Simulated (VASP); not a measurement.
# WS2 in VASP: single point with LDA

Aim: the single point of WS2 with LDA.

Program: VASP 6.6.1. These are calculated values, not measurements. Logs are shortened: lines on timing, memory, paths and dates and some standing lists are left out, and cuts for length are marked.

## (1) The cell of the first run

The cell holds a slab with vacuum, 3 atoms: a = 3.193 Å, b = 3.193 Å, c = 25.740 Å, α = 90.00°, β = 90.00°, γ = 120.00°.

## (2) Single point, LDA

INCAR reads:

```
SYSTEM = WS2
PREC     = Accurate       ! precision mode
ENCUT    = 400            ! plane-wave cutoff, eV
EDIFF    = 1E-6           ! SCF threshold, eV
ISMEAR   = 0              ! smearing method
SIGMA    = 0.04           ! smearing width, eV
LREAL    = .False.        ! projectors in reciprocal space
LASPH    = .True.         ! aspherical terms in the spheres
NELM     = 120            ! most SCF steps
ALGO     = Normal         ! electronic algorithm
ISIF     = 2              ! what is computed and relaxed
LWAVE    = .False.        ! write WAVECAR
LCHARG   = .False.        ! write CHGCAR
LDIPOL   = .True.       
IDIPOL   = 3            
DIPOL    = 0.5 0.5 0.361
GGA      = CA             ! functional
NBANDS   = 20             ! bands
GGA_COMPAT= .False.      
NELMDL   = -8
```

KPOINTS reads:

```
regular mesh
0
Gamma
  12 12 1
  0 0 0
```

POSCAR reads:

```
WS2
1.0
    3.1929910851      0.0000000000      0.0000000000
   -1.5964955426      2.7652113937      0.0000000000
    0.0000000000      0.0000000000     25.7400000000
S W
2 1
Direct
    0.6666666667      0.3333333333      0.3008947662
    0.6666666667      0.3333333333      0.4202234814
    0.3333333333      0.6666666667      0.3605848460
```

Potentials or basis: VASP PAW LDA potentials, release 64 (S, W_sv).

Started as:

```
$ cat potpaw_LDA.64/S/POTCAR potpaw_LDA.64/W_sv/POTCAR > POTCAR
$ mpirun -np 1 vasp_std > vasp.out
```

OUTCAR:

```text
SYSTEM = WS2
   PREC = Accurate
   ENCUT = 400
   EDIFF = 1E-6
   ISMEAR = 0
   LREAL = .False.
   LASPH = .True.
   NELM = 120
   ISIF = 2
   GGA = CA
   NELMDL = -8

 ion  position               nearest neighbor table
   1  0.667  0.333  0.301-   3 2.40   3 2.40   3 2.40
   2  0.667  0.333  0.420-   3 2.40   3 2.40   3 2.40
   3  0.333  0.667  0.361-   2 2.40   2 2.40   2 2.40   1 2.40   1 2.40   1 2.40

  LATTYP: Found a hexagonal cell.
 ALAT       =     3.1929910851
 C/A-ratio  =     8.0614067857

  Lattice vectors:

 A1 = (   3.1929910851,   0.0000000000,   0.0000000000)
 A2 = (  -1.5964955426,   2.7652113937,   0.0000000000)
 A3 = (   0.0000000000,   0.0000000000,  25.7400000000)

Analysis of symmetry for initial positions (statically):
=====================================================================
 Subroutine PRICEL returns:
 Original cell was already a primitive cell.

 Routine SETGRP: Setting up the symmetry group for a
 hexagonal supercell.

 Subroutine GETGRP returns: Found  6 space group operations
 (whereof  6 operations were pure point group operations)
 out of a pool of 24 trial point group operations.

The static configuration has the point symmetry C_3v.

Analysis of symmetry for dynamics (positions and initial velocities):
=====================================================================
 Subroutine PRICEL returns:
 Original cell was already a primitive cell.

 Routine SETGRP: Setting up the symmetry group for a
 hexagonal supercell.

 Subroutine GETGRP returns: Found  6 space group operations
 (whereof  6 operations were pure point group operations)
 out of a pool of 24 trial point group operations.

The dynamic configuration has the point symmetry C_3v.

 Subroutine INISYM returns: Found  6 space group operations
 (whereof  6 operations are pure point group operations),
 and found     1 'primitive' translations

----------------------------------------------------------------------------------------

                                     Primitive cell

  volume of cell :     227.2661

  direct lattice vectors                    reciprocal lattice vectors
     3.192991085  0.000000000  0.000000000     0.313185967  0.180818002  0.000000000
    -1.596495543  2.765211394  0.000000000     0.000000000  0.361636004  0.000000000
     0.000000000  0.000000000 25.740000000     0.000000000  0.000000000  0.038850039

  length of vectors
     3.192991085  3.192991085 25.740000000     0.361636004  0.361636004  0.038850039

  position of ions in fractional coordinates (direct lattice)
     0.666666667  0.333333333  0.300894766
     0.666666667  0.333333333  0.420223481
     0.333333333  0.666666667  0.360584846

  ion indices of the primitive-cell ions
   primitive index   ion index
                 1           1
                 2           2
                 3           3

----------------------------------------------------------------------------------------

 KPOINTS: regular mesh

Automatic generation of k-mesh.
 Grid dimensions read from file:
 generate k-points for:   12   12    1

 Generating k-lattice:

  Cartesian coordinates                     Fractional coordinates (reciprocal lattice)
     0.026098831  0.015068167  0.000000000     0.083333333  0.000000000  0.000000000
     0.000000000  0.030136334  0.000000000     0.000000000  0.083333333  0.000000000
     0.000000000  0.000000000  0.038850039     0.000000000  0.000000000  1.000000000

  Length of vectors
     0.030136334  0.030136334  0.038850039

  Shift w.r.t. Gamma in fractional coordinates (k-lattice)
     0.000000000  0.000000000  0.000000000

 Subroutine IBZKPT returns following result:
 ===========================================

 Found     19 irreducible k-points:

 Following reciprocal coordinates:
            Coordinates               Weight
  0.000000  0.000000  0.000000      1.000000
  0.083333  0.000000  0.000000      6.000000
  0.166667  0.000000  0.000000      6.000000
  0.250000 -0.000000  0.000000      6.000000
  0.333333  0.000000  0.000000      6.000000
  0.416667 -0.000000  0.000000      6.000000
[... 11 lines left out ...]
  0.333333  0.250000  0.000000     12.000000
  0.333333  0.333333  0.000000      2.000000
   k-points           NKPTS =     19   k-points in BZ     NKDIM =     19   number of bands    NBANDS=     20
   number of dos      NEDOS =    301   number of ions     NIONS =      3
   total plane-waves  NPLWV =  96768
   dimension x,y,z NGX =    24 NGY =   24 NGZ =  168
   dimension x,y,z NGXF=    48 NGYF=   48 NGZF=  336
   ions per type =               2   1
   NGX,Y,Z   is equivalent  to a cutoff of  12.50, 12.50, 10.85 a.u.
   NGXF,Y,Z  is equivalent  to a cutoff of  24.99, 24.99, 21.70 a.u.
 SYSTEM =  WS2
   PREC   = accura    normal or accurate (medium, high low for compatibility)
   ISTART =      0    job   : 0-new  1-cont  2-samecut
   ICHARG =      2    charge: 1-file 2-atom 10-const
   ISPIN  =      1    spin polarized calculation?
   LNONCOLLINEAR =      F non collinear calculations
   LSORBIT =      F    spin-orbit coupling
   LASPH  =      T    aspherical Exc in radial PAW
   ENCUT  =  400.0 eV  29.40 Ry    5.42 a.u.   5.21  5.21 41.98*2*pi/ulx,y,z
   NELM   =    120;   NELMIN=  2; NELMDL= -8     # of ELM steps
   EDIFF  = 0.1E-05   stopping-criterion for ELM
   LREAL  =      F    real-space projection
   EDIFFG = 0.1E-04   stopping-criterion for IOM
   NSW    =      0    number of steps for IOM
   IBRION =     -1    ionic relax: 0-MD 1-quasi-New 2-CG
   NFREE  =      0    steps in history (QN), initial steepest desc. (CG)
   ISIF   =      2    stress and relaxation
   ISYM   =      2    0-nonsym 1-usesym 2-fastsym
   POTIM  = 0.5000    time-step for ionic-motion
   TEBEG  =    0.0;   TEEND  =   0.0 temperature during run
   PSTRESS=    0.0 pullay stress
   NELECT =      26.0000    total number of electrons
   NUPDOWN=      -1.0000    fix difference up-down
   EMIN   =  10.00;   EMAX   =-10.00  energy-range for DOS
   EFERMI =   0.00;   METHOD = LEGACY
   ISMEAR =     0;   SIGMA  =   0.04  broadening in eV -4-tet -1-fermi 0-gaus
   EFERMI_NEDOS =   21; number of points for ismear=-14 and -15
   IALGO  =     38    algorithm
   IMIX   =      4    mixing-type and parameters
     AMIX     =   0.40;   BMIX     =  1.00
     AMIX_MAG =   1.60;   BMIX_MAG =  1.00
  volume/ion in A,a.u.               =      75.76       511.22
  Fermi-wavevector in a.u.,A,eV,Ry     =   0.794733  1.501827  8.593441  0.631600
  Thomas-Fermi vector in A             =   1.900923
   LORBIT       =      0    0 simple, 1 ext, 2 COOP (PROOUT), +10 PAW based schemes
   GGA     = CA    functional components
   LHFCALC =     F    Hartree Fock is set to
   AEXX    =    0.0000 exact exchange contribution
   IVDW    =     0    specifies the selected vdW correction
   LEPSILON=     F    determine dielectric tensor
   LRPA    =     F    only Hartree local field effects (RPA)
 non-spin polarized calculation
 Gauss-broadening in eV      SIGMA  =   0.04
  energy-cutoff  :      400.00
  volume of cell :      227.27
 maximum number of plane-waves:      4153
 NGX is ok and might be reduce to    24
   NGX = 11   NGY = 11   NGZ = 83

 dipolmoment           0.000000      0.000000     -0.000022 electrons x Angstroem

 number of electron      26.0000004 magnetization

 dipolmoment           0.000000      0.000000      0.000044 electrons x Angstroem

 Free energy of the ion-electron system (eV)
  ---------------------------------------------------
  ext. energy  EPLUGINS =         0.00000000
  ---------------------------------------------------
  free energy    TOTEN  =       -26.11023984 eV

  energy without entropy =      -26.11023984  energy(sigma->0) =      -26.11023984

 E-fermi :  -2.6059     XC(G=0):  -3.0540

 val. band max:       -2.9262197544   @ k =   0.0000   0.0000   0.0000
 cond. band min:      -1.3734107432   @ k =   0.3333   0.3333   0.0000
 fundamental gap:      1.5528090112
 Fermi energy:        -2.6058673147

 k-point     1 :       0.0000    0.0000    0.0000
  band No.  band energies     occupation
      1     -76.5653      2.00000
      2     -41.0744      2.00000
      3     -40.9315      2.00000
      4     -40.9315      2.00000
      5     -17.7526      2.00000
      6     -15.9812      2.00000
[... 12 lines left out ...]
     19       2.6103      0.00000
     20       2.7237      0.00000

 k-point     2 :       0.0833    0.0000    0.0000
  band No.  band energies     occupation
      1     -76.5642      2.00000
      2     -41.0703      2.00000
      3     -40.9545      2.00000
      4     -40.9368      2.00000
      5     -17.6374      2.00000
      6     -15.9432      2.00000
[... 12 lines left out ...]
     19       2.7452      0.00000
     20       2.9836      0.00000

 k-point     3 :       0.1667    0.0000    0.0000
  band No.  band energies     occupation
      1     -76.5611      2.00000
      2     -41.0590      2.00000
      3     -41.0167      2.00000
      4     -40.9513      2.00000
      5     -17.3097      2.00000
      6     -15.8357      2.00000
[... 12 lines left out ...]
     19       3.1339      0.00000
     20       3.6011      0.00000

 k-point     4 :       0.2500   -0.0000    0.0000
  band No.  band energies     occupation
      1     -76.5570      2.00000
      2     -41.1006      2.00000
      3     -41.0435      2.00000
      4     -40.9711      2.00000
      5     -16.8244      2.00000
      6     -15.6784      2.00000
[... 12 lines left out ...]
     19       3.7239      0.00000
     20       4.2601      0.00000

 k-point     5 :       0.3333    0.0000    0.0000
  band No.  band energies     occupation
      1     -76.5528      2.00000
      2     -41.1832      2.00000
      3     -41.0280      2.00000
      4     -40.9907      2.00000
      5     -16.2781      2.00000
      6     -15.5065      2.00000
[... 12 lines left out ...]
     19       4.3099      0.00000
     20       4.4194      0.00000

 k-point     6 :       0.4167   -0.0000    0.0000
  band No.  band energies     occupation
      1     -76.5497      2.00000
      2     -41.2430      2.00000
      3     -41.0166      2.00000
      4     -41.0050      2.00000
      5     -15.8204      2.00000
      6     -15.3692      2.00000
[... 12 lines left out ...]
     19       4.5452      0.00000
     20       4.7195      0.00000

 k-point     7 :       0.5000   -0.0000    0.0000
  band No.  band energies     occupation
      1     -76.5486      2.00000
      2     -41.2647      2.00000
      3     -41.0125      2.00000
      4     -41.0103      2.00000
      5     -15.6355      2.00000
      6     -15.3161      2.00000
[... 12 lines left out ...]
     19       4.6474      0.00000
     20       4.9896      0.00000
[... 162 lines left out ...]
 k-point    15 :       0.3333    0.1667    0.0000
  band No.  band energies     occupation
      1     -76.5486      2.00000
      2     -41.2233      2.00000
      3     -41.0533      2.00000
      4     -41.0125      2.00000
      5     -15.6559      2.00000
      6     -15.2946      2.00000
[... 12 lines left out ...]
     19       5.3087      0.00000
     20       5.4688      0.00000

 k-point    16 :       0.4167    0.1667    0.0000
  band No.  band energies     occupation
      1     -76.5476      2.00000
      2     -41.2377      2.00000
      3     -41.0624      2.00000
      4     -41.0089      2.00000
      5     -15.4932      2.00000
      6     -15.2426      2.00000
[... 12 lines left out ...]
     19       5.7197      0.00000
     20       6.1528      0.00000

 k-point    17 :       0.2500    0.2500    0.0000
  band No.  band energies     occupation
      1     -76.5486      2.00000
      2     -41.2037      2.00000
      3     -41.0735      2.00000
      4     -41.0125      2.00000
      5     -15.6625      2.00000
      6     -15.2874      2.00000
[... 12 lines left out ...]
     19       5.0801      0.00000
     20       5.4774      0.00000

 k-point    18 :       0.3333    0.2500    0.0000
  band No.  band energies     occupation
      1     -76.5471      2.00000
      2     -41.2078      2.00000
      3     -41.1068      2.00000
      4     -41.0068      2.00000
      5     -15.4109      2.00000
      6     -15.1974      2.00000
[... 12 lines left out ...]
     19       4.7562      0.00000
     20       6.0535      0.00000

 k-point    19 :       0.3333    0.3333    0.0000
  band No.  band energies     occupation
      1     -76.5465      2.00000
      2     -41.1823      2.00000
      3     -41.1463      2.00000
      4     -41.0047      2.00000
      5     -15.3193      2.00000
      6     -15.1584      2.00000
[... 12 lines left out ...]
     19       4.0089      0.00000
     20       6.2328      0.00000

------------------------ aborting loop because EDIFF is reached ----------------------------------------

 vacuum level on the upper side and lower side of the slab       (xc-potential included)        -0.007        -0.008

  FORCE on cell =-STRESS in cart. coord.  units (eV):
  Direction    XX          YY          ZZ          XY          YZ          ZX
  --------------------------------------------------------------------------------------
  -------------------------------------------------------------------------------------
  Total       -1.9637986     -1.9637986      0.1375255      0.0000000     -0.0000000     -0.0000000
  in kB      -13.8443616    -13.8443616      0.9695258      0.0000000     -0.0000000     -0.0000000
  external PRESSURE =      -8.9063991 kB  Pullay stress =       0.0000000 kB

 VOLUME and BASIS-vectors are now :
 -----------------------------------------------------------------------------
  energy-cutoff  :      400.00
  volume of cell :      227.27
      direct lattice vectors                 reciprocal lattice vectors
     3.192991085  0.000000000  0.000000000     0.313185967  0.180818002  0.000000000
    -1.596495543  2.765211394  0.000000000     0.000000000  0.361636004  0.000000000
     0.000000000  0.000000000 25.740000000     0.000000000  0.000000000  0.038850039

 POSITION                                       TOTAL-FORCE (eV/Angst)
 -----------------------------------------------------------------------------------
      1.59650      0.92174      7.74503         0.000000      0.000000     -0.042435
      1.59650      0.92174     10.81655        -0.000000     -0.000000      0.064014
     -0.00000      1.84347      9.28145        -0.000000      0.000000     -0.021579
 -----------------------------------------------------------------------------------
    total drift:                               -0.000000      0.000000     -0.000278

  FREE ENERGIE OF THE ION-ELECTRON SYSTEM (eV)
  ---------------------------------------------------
  free  energy   TOTEN  =       -26.1102398379 eV

  energy  without entropy=      -26.1102398379  energy(sigma->0) =      -26.11023984

 vacuum level on the upper side and lower side of the slab         2.961         2.960
```

Wall time 3.5 min (1 thread of AMD EPYC 7R13, shared host); peak memory 0.22 GiB.

Results:

```
Free energy            : -26.1102 eV
Largest force          : 0.064 eV/Å
Band gap on the k mesh : 1.55 eV (least direct gap 1.70 eV)
```

Forces on the atoms (eV/Å):
```
S    0.000  0.000 -0.042
S    0.000  0.000  0.064
W    0.000  0.000 -0.022
```

Caveat: spin-orbit coupling is left out, which moves the levels of the heavy elements.
